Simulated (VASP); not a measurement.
A run of VASP 6.6.1 is set up as follows.

Contents of POSCAR:

```
SiC3
1.0
    0.0000000000     -2.0075963412     -2.0075963412
    1.9813198094      4.0201522912     -2.0125559499
    4.1273265017     -2.0657874606      2.0657874606
C Si
6 2
Direct
    0.7447492415      0.4894984830      0.2595805134
    0.4882953064     -0.0234093873      0.4650359630
    0.2628806527      0.5257613054      0.7456279735
    0.7996193473      0.5992386946      0.9418720265
    0.5742046936      0.1484093873      0.2224640370
    0.3177507585      0.6355015170      0.4279194866
   -0.0025458019     -0.0050916038      0.0330440840
    0.0650458019      0.1300916038      0.6544559160
```

The input INCAR.step1:

```
SYSTEM = SiC3
  PREC = Accurate
  ENCUT = 660
  ISMEAR = 0
  SIGMA = 0.02
  LREAL = .False.
  LASPH = .True.
  NELM = 120
  NBANDS = 26
  GGA = PE
  ALGO = Normal
  EDIFF = 1E-5
  LWAVE = .True.
  LCHARG = .False.
  GGA_COMPAT = .False.
```

File INCAR.step2:

```
SYSTEM = SiC3
  PREC = Accurate
  ENCUT = 660
  EDIFF = 1E-6
  ISMEAR = 0
  SIGMA = 0.02
  LREAL = .False.
  LASPH = .True.
  NELM = 120
  ALGO = Normal
  ISIF = 2
  LWAVE = .False.
  LCHARG = .False.
  METAGGA = R2SCAN
  LMIXTAU = .True.
  NBANDS = 26
  ISTART = 1
  GGA_COMPAT = .False.
```

The input KPOINTS:

```
regular mesh
0
Gamma
  10 10 6
  0 0 0
```

Potentials or basis: VASP PAW PBE potentials, release 64 (C, Si).

The run is started by

```console
$ cat potpaw_PBE.64/C/POTCAR potpaw_PBE.64/Si/POTCAR > POTCAR
$ cp INCAR.step1 INCAR
$ mpirun -np 1 vasp_std > vasp.out
$ cp INCAR.step2 INCAR
$ mpirun -np 1 vasp_std > vasp.out
```

Question: Predict the band gap on the k mesh.

Answer: 0.89 eV (least direct gap 1.93 eV).

Question: Predict the pressure.

Answer: -0.5 GPa.

Forces on the atoms (eV/Å):
```
C   -0.001  0.003 -0.003
C    0.055  0.014 -0.014
C   -0.021 -0.014  0.014
C    0.021  0.014 -0.014
C   -0.055 -0.014  0.014
C    0.001 -0.003  0.003
Si   0.000  0.019 -0.019
Si   0.000 -0.019  0.019
```

Caveat: the PAW data sets were made with another functional, which shifts forces and pressure a little. A k mesh can miss the band edges.

Cost: the r2SCAN single point behind this (8 atoms in its input) took 27 min of wall time on one MPI rank of virtual AMD Turin. The host was shared, so the time is rough.
